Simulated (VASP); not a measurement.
# ZnSe (pbe) (R3m) in VASP: a series of runs

The runs below take ZnSe (pbe) through single point, with PBE.

Everything below comes from runs of VASP 6.6.1. Logs are shortened: lines on timing, memory, paths and dates and some standing lists are left out, and cuts for length are marked.

## Step 1: The cell of the first run

It takes space group R3m (No. 160, trigonal). Conventional cell: a = 4.035 Å, b = 4.035 Å, c = 10.128 Å, α = 90.00°, β = 90.00°, γ = 120.00°. Zn (site symmetry 3m) has 4 Se at 2.49 to 2.51 Å within 3.3 Å. Within 3.3 Å of Se (site symmetry 3m) lie 4 Zn at 2.49 to 2.51 Å.

## Step 2: Single point, PBE

INCAR reads:

```
ALGO = Normal
EDIFF = 1E-6
ENCUT = 500
GGA = PE
GGA_COMPAT = F
ISIF = 2
ISMEAR = 0
LASPH = T
LCHARG = F
LREAL = F
LWAVE = F
NBANDS = 16
NELM = 120
PREC = Accurate
SIGMA = 0.01
```

KPOINTS reads:

```
k-points
0
Gamma
  9 9 9
```

POSCAR reads:

```
ZnSe
1.0
    0.0468278286      2.9003465265      2.9003465265
    2.9003465265      0.0468278286      2.9003465265
    2.9003465265      2.9003465265      0.0468278286
Zn Se
1 1
Direct
    0.0012118169      0.0012118169      0.0012118169
    0.2487881831      0.2487881831      0.2487881831
```

Potentials or basis: VASP PAW PBE potentials, release 64 (Zn, Se).

Command:

```sh
> cat potpaw_PBE.64/Zn/POTCAR potpaw_PBE.64/Se/POTCAR > POTCAR
> mpirun -np 1 vasp_std > vasp.out
```

OUTCAR:

```text
EDIFF = 1E-6
   ENCUT = 500
   GGA = PE
   ISIF = 2
   ISMEAR = 0
   LASPH = T
   LREAL = F
   NELM = 120
   PREC = Accurate

 ion  position               nearest neighbor table
   1  0.001  0.001  0.001-   2 2.49   2 2.49   2 2.49   2 2.51
   2  0.249  0.249  0.249-   1 2.49   1 2.49   1 2.49   1 2.51

  LATTYP: Found a trigonal (rhomboedric) cell.
 ALAT       =     4.1019766934
 COS(alpha) =     0.5160783321

  Lattice vectors:

 A1 = (   0.0468278286,   2.9003465265,   2.9003465265)
 A2 = (   2.9003465265,   0.0468278286,   2.9003465265)
 A3 = (   2.9003465265,   2.9003465265,   0.0468278286)

Analysis of symmetry for initial positions (statically):
=====================================================================
 Subroutine PRICEL returns:
 Original cell was already a primitive cell.

 Routine SETGRP: Setting up the symmetry group for a
 trigonal (rhombohedral) supercell.

 Subroutine GETGRP returns: Found  6 space group operations
 (whereof  6 operations were pure point group operations)
 out of a pool of 12 trial point group operations.

The static configuration has the point symmetry C_3v.

Analysis of symmetry for dynamics (positions and initial velocities):
=====================================================================
 Subroutine PRICEL returns:
 Original cell was already a primitive cell.

 Routine SETGRP: Setting up the symmetry group for a
 trigonal (rhombohedral) supercell.

 Subroutine GETGRP returns: Found  6 space group operations
 (whereof  6 operations were pure point group operations)
 out of a pool of 12 trial point group operations.

The dynamic configuration has the point symmetry C_3v.

 Subroutine INISYM returns: Found  6 space group operations
 (whereof  6 operations are pure point group operations),
 and found     1 'primitive' translations

----------------------------------------------------------------------------------------

                                     Primitive cell

  volume of cell :      47.6138

  direct lattice vectors                    reciprocal lattice vectors
     0.046827829  2.900346526  2.900346526    -0.176625468  0.173819055  0.173819055
     2.900346526  0.046827829  2.900346526     0.173819055 -0.176625468  0.173819055
     2.900346526  2.900346526  0.046827829     0.173819055  0.173819055 -0.176625468

  length of vectors
     4.101976693  4.101976693  4.101976693     0.302692392  0.302692392  0.302692392

  position of ions in fractional coordinates (direct lattice)
     0.001211817  0.001211817  0.001211817
     0.248788183  0.248788183  0.248788183

  ion indices of the primitive-cell ions
   primitive index   ion index
                 1           1
                 2           2

----------------------------------------------------------------------------------------

 KPOINTS: k-points

Automatic generation of k-mesh.
 Grid dimensions read from file:
 generate k-points for:    9    9    9

 Generating k-lattice:

  Cartesian coordinates                     Fractional coordinates (reciprocal lattice)
    -0.019625052  0.019313228  0.019313228     0.111111111 -0.000000000 -0.000000000
     0.019313228 -0.019625052  0.019313228    -0.000000000  0.111111111 -0.000000000
     0.019313228  0.019313228 -0.019625052    -0.000000000 -0.000000000  0.111111111

  Length of vectors
     0.033632488  0.033632488  0.033632488

  Shift w.r.t. Gamma in fractional coordinates (k-lattice)
     0.000000000  0.000000000  0.000000000

 Subroutine IBZKPT returns following result:
 ===========================================

 Found     85 irreducible k-points:

 Following reciprocal coordinates:
            Coordinates               Weight
  0.000000  0.000000  0.000000      1.000000
  0.111111  0.000000  0.000000      6.000000
  0.222222  0.000000 -0.000000      6.000000
  0.333333 -0.000000 -0.000000      6.000000
  0.444444  0.000000 -0.000000      6.000000
  0.111111  0.111111 -0.000000      6.000000
[... 16 lines left out ...]
 -0.333333  0.333333  0.000000      6.000000
  0.444444  0.444444 -0.000000      6.000000
 [... further k-points ...]
   k-points           NKPTS =     85   k-points in BZ     NKDIM =     85   number of bands    NBANDS=     16
   number of dos      NEDOS =    301   number of ions     NIONS =      2
   total plane-waves  NPLWV =  27000
   dimension x,y,z NGX =    30 NGY =   30 NGZ =   30
   dimension x,y,z NGXF=    60 NGYF=   60 NGZF=   60
   ions per type =               1   1
   NGX,Y,Z   is equivalent  to a cutoff of  12.16, 12.16, 12.16 a.u.
   NGXF,Y,Z  is equivalent  to a cutoff of  24.32, 24.32, 24.32 a.u.
 SYSTEM =  unknown system
   PREC   = accura    normal or accurate (medium, high low for compatibility)
   ISTART =      0    job   : 0-new  1-cont  2-samecut
   ICHARG =      2    charge: 1-file 2-atom 10-const
   ISPIN  =      1    spin polarized calculation?
   LNONCOLLINEAR =      F non collinear calculations
   LSORBIT =      F    spin-orbit coupling
   LASPH  =      T    aspherical Exc in radial PAW
   ENCUT  =  500.0 eV  36.75 Ry    6.06 a.u.   7.48  7.48  7.48*2*pi/ulx,y,z
   NELM   =    120;   NELMIN=  2; NELMDL= -5     # of ELM steps
   EDIFF  = 0.1E-05   stopping-criterion for ELM
   LREAL  =      F    real-space projection
   EDIFFG = 0.1E-04   stopping-criterion for IOM
   NSW    =      0    number of steps for IOM
   IBRION =     -1    ionic relax: 0-MD 1-quasi-New 2-CG
   NFREE  =      0    steps in history (QN), initial steepest desc. (CG)
   ISIF   =      2    stress and relaxation
   ISYM   =      2    0-nonsym 1-usesym 2-fastsym
   POTIM  = 0.5000    time-step for ionic-motion
   TEBEG  =    0.0;   TEEND  =   0.0 temperature during run
   PSTRESS=    0.0 pullay stress
   NELECT =      18.0000    total number of electrons
   NUPDOWN=      -1.0000    fix difference up-down
   EMIN   =  10.00;   EMAX   =-10.00  energy-range for DOS
   EFERMI =   0.00;   METHOD = LEGACY
   ISMEAR =     0;   SIGMA  =   0.01  broadening in eV -4-tet -1-fermi 0-gaus
   EFERMI_NEDOS =   21; number of points for ismear=-14 and -15
   IALGO  =     38    algorithm
   IMIX   =      4    mixing-type and parameters
     AMIX     =   0.40;   BMIX     =  1.00
     AMIX_MAG =   1.60;   BMIX_MAG =  1.00
  volume/ion in A,a.u.               =      23.81       160.66
  Fermi-wavevector in a.u.,A,eV,Ry     =   1.183735  2.236935 19.064881  1.401229
  Thomas-Fermi vector in A             =   2.319964
   LORBIT       =      0    0 simple, 1 ext, 2 COOP (PROOUT), +10 PAW based schemes
   GGA     = PE    functional components
   LHFCALC =     F    Hartree Fock is set to
   AEXX    =    0.0000 exact exchange contribution
   IVDW    =     0    specifies the selected vdW correction
   LEPSILON=     F    determine dielectric tensor
   LRPA    =     F    only Hartree local field effects (RPA)
 non-spin polarized calculation
 Gauss-broadening in eV      SIGMA  =   0.01
  energy-cutoff  :      500.00
  volume of cell :       47.61
 maximum number of plane-waves:      1243
 NGX is ok and might be reduce to    30
   NGX = 15   NGY = 15   NGZ = 15

 number of electron      18.0000010 magnetization

 Free energy of the ion-electron system (eV)
  ---------------------------------------------------
  ext. energy  EPLUGINS =         0.00000000
  ---------------------------------------------------
  free energy    TOTEN  =        -6.02812661 eV

  energy without entropy =       -6.02812661  energy(sigma->0) =       -6.02812661

 E-fermi :   1.3428     XC(G=0):  -9.1179

 val. band max:        1.2810425878   @ k =   0.0000   0.0000   0.0000
 cond. band min:       2.3411343303   @ k =   0.0000   0.0000   0.0000
 fundamental gap:      1.0600917426
 Fermi energy:         1.3427991525

 k-point     1 :       0.0000    0.0000    0.0000
  band No.  band energies     occupation
      1     -11.7429      2.00000
      2      -5.1596      2.00000
      3      -5.1529      2.00000
      4      -5.1529      2.00000
      5      -4.8256      2.00000
      6      -4.8256      2.00000
[... 8 lines left out ...]
     15      12.6053      0.00000
     16      12.6053      0.00000

 k-point     2 :       0.1111    0.0000    0.0000
  band No.  band energies     occupation
      1     -11.6683      2.00000
      2      -5.1501      2.00000
      3      -5.1437      2.00000
      4      -5.1416      2.00000
      5      -4.8270      2.00000
      6      -4.8263      2.00000
[... 8 lines left out ...]
     15      11.9110      0.00000
     16      11.9772      0.00000

 k-point     3 :       0.2222    0.0000   -0.0000
  band No.  band energies     occupation
      1     -11.4688      2.00000
      2      -5.1207      2.00000
      3      -5.1154      2.00000
      4      -5.1048      2.00000
      5      -4.8276      2.00000
      6      -4.8252      2.00000
[... 8 lines left out ...]
     15      11.6503      0.00000
     16      11.9813      0.00000

 k-point     4 :       0.3333   -0.0000   -0.0000
  band No.  band energies     occupation
      1     -11.2196      2.00000
      2      -5.0916      2.00000
      3      -5.0907      2.00000
      4      -4.9809      2.00000
      5      -4.8217      2.00000
      6      -4.8171      2.00000
[... 8 lines left out ...]
     15      12.0339      0.00000
     16      12.3602      0.00000
[... 324 lines left out ...]
 k-point    22 :      -0.4444    0.3333    0.0000
  band No.  band energies     occupation
      1     -10.8166      2.00000
      2      -5.0706      2.00000
      3      -4.9661      2.00000
      4      -4.9055      2.00000
      5      -4.8018      2.00000
      6      -4.6202      2.00000
[... 8 lines left out ...]
     15      13.6733      0.00000
     16      15.5966      0.00000

 k-point    23 :      -0.3333    0.3333    0.0000
  band No.  band energies     occupation
      1     -10.8365      2.00000
      2      -5.0627      2.00000
      3      -4.9917      2.00000
      4      -4.8602      2.00000
      5      -4.8195      2.00000
      6      -4.6094      2.00000
[... 8 lines left out ...]
     15      12.2410      0.00000
     16      16.4717      0.00000

 k-point    24 :       0.4444    0.4444   -0.0000
  band No.  band energies     occupation
      1     -10.8199      2.00000
      2      -5.1046      2.00000
      3      -4.9424      2.00000
      4      -4.9347      2.00000
      5      -4.7838      2.00000
      6      -4.6988      2.00000
[... 8 lines left out ...]
     15      14.8657      0.00000
     16      15.6587      0.00000

 [... further k-points ...]
[... 5 lines left out ...]
  --------------------------------------------------------------------------------------
  -------------------------------------------------------------------------------------
  Total       -0.1167703     -0.1167703     -0.1167703     -0.1799366     -0.1799366     -0.1799366
  in kB       -3.9292519     -3.9292519     -3.9292519     -6.0547602     -6.0547602     -6.0547602
  external PRESSURE =      -3.9292519 kB  Pullay stress =       0.0000000 kB

 VOLUME and BASIS-vectors are now :
 -----------------------------------------------------------------------------
  energy-cutoff  :      500.00
  volume of cell :       47.61
      direct lattice vectors                 reciprocal lattice vectors
     0.046827829  2.900346526  2.900346526    -0.176625468  0.173819055  0.173819055
     2.900346526  0.046827829  2.900346526     0.173819055 -0.176625468  0.173819055
     2.900346526  2.900346526  0.046827829     0.173819055  0.173819055 -0.176625468

 POSITION                                       TOTAL-FORCE (eV/Angst)
 -----------------------------------------------------------------------------------
      0.00709      0.00709      0.00709        -0.000147     -0.000147     -0.000147
      1.45479      1.45479      1.45479         0.000147      0.000147      0.000147
 -----------------------------------------------------------------------------------
    total drift:                                0.000838      0.000838      0.000838

  FREE ENERGIE OF THE ION-ELECTRON SYSTEM (eV)
  ---------------------------------------------------
  free  energy   TOTEN  =        -6.0281266133 eV

  energy  without entropy=       -6.0281266133  energy(sigma->0) =       -6.02812661
```

It took 67 s on 1 thread of Intel Xeon Platinum 8259CL at 2.50GHz (Skylake/Cascade Lake), shared host; peak memory 0.21 GiB.

Results:

```yaml
Free_energy: -6.0281 eV
Pressure: -0.4 GPa
Band_gap_on_the_k_mesh: 1.06 eV, direct
```

Levels at points of the mesh, in eV from the valence-band top:
```tsv
k point	band 5	band 6	band 7	band 8	band 9	band 10	band 11	band 12	band 13	band 14
(0.00, 0.00, 0.00)	-6.11	-6.11	-0.14	0.00	0.00	1.06	5.60	5.86	5.86	9.72
```

As with any semilocal functional, this PBE gap is likely too small.

## Step 3: Single point, PBE

INCAR reads:

```
SYSTEM = ZnSe
PREC = Accurate
ENCUT = 500
EDIFF = 1E-6
ISMEAR = 0
SIGMA = 0.01
LREAL = .False.
LASPH = .True.
NELM = 120
ALGO = Normal
ISIF = 2
LWAVE = .False.
LCHARG = .False.
GGA = PE
NBANDS = 16
GGA_COMPAT = .False.
```

KPOINTS reads:

```
regular mesh
0
Gamma
  9 9 9
  0 0 0
```

POSCAR is that of step 2.

Potentials or basis: VASP PAW PBE potentials, release 64 (Zn, Se).

Command:

```sh
> cat potpaw_PBE.64/Zn/POTCAR potpaw_PBE.64/Se/POTCAR > POTCAR
> mpirun -np 1 vasp_std > vasp.out
```

Wall time 64 s (1 thread of Intel Xeon Platinum 8259CL at 2.50GHz (Skylake/Cascade Lake), shared host); peak memory 0.21 GiB.

It converged, with:

| Quantity | Value |
| --- | --- |
| Free energy | -6.0281 eV |
| Pressure | -0.4 GPa |
| Band gap on the k mesh | 1.06 eV, direct |

Stress tensor (GPa, compression positive):
```
-0.39 -0.61 -0.61
-0.61 -0.39 -0.61
-0.61 -0.61 -0.39
```

Levels at points of the mesh, in eV from the valence-band top:
```csv
k point,band 7,band 8,band 9,band 10,band 11,band 12
"(0.00, 0.00, 0.00)",-0.14,0.00,0.00,1.06,5.60,5.86
```

As with any semilocal functional, this PBE gap is likely too small.
